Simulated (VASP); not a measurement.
Set up this calculation in VASP 6.6.1, as the native input.

```
Task                   : single point
Functional             : PBE
Potentials or basis    : VASP PAW PBE potentials, release 64 (Zn, S)
Cutoff                 : 520 eV
k mesh                 : 6 × 6 × 4
Occupations            : gaussian, width 0.1 eV
Spin                   : no spin polarisation
Dipole correction      : no
Further INCAR settings : ALGO = Normal; EDIFF = 1e-07; NBANDS = 19
```

The structure of ZnS2 lies in POSCAR:

```
ZnS2
1.0
    4.0475022900      0.0000000000      0.0000000000
   -2.0237511500      3.5052398100      0.0000000000
    0.0000000000      0.0000000000      5.0812570000
Zn S
1 2
Direct
    0.0000000000      0.0000000000      0.5000000000
    0.3333333300      0.6666666700      0.5000000000
    0.6666666700      0.3333333300      0.5000000000
```

One way to write it, as run:

INCAR

```
ALGO = Normal
EDIFF = 1E-7
ENCUT = 520
GGA = PE
ISIF = 2
ISMEAR = 0
LASPH = T
LCHARG = F
LREAL = F
LWAVE = F
NBANDS = 19
NELM = 60
PREC = Accurate
SIGMA = 0.1
```

KPOINTS

```
k-points
0
Gamma
  6 6 4
```

Potentials or basis: VASP PAW PBE potentials, release 64 (Zn, S).

Launch:

```sh
$ cat potpaw_PBE.64/Zn/POTCAR potpaw_PBE.64/S/POTCAR > POTCAR
$ mpirun -np 1 vasp_std > vasp.out
```

It gave:

The pressure is 20.0 GPa and the band gap on the k mesh is zero (band 12 reaches 3.77 eV, above the bottom of band 13 at 2.39 eV).

Run time: 16 s on 1 thread of AMD EPYC 9R45 96-Core Processor (Zen 5), with other jobs on the host, peak memory 0.15 GiB.
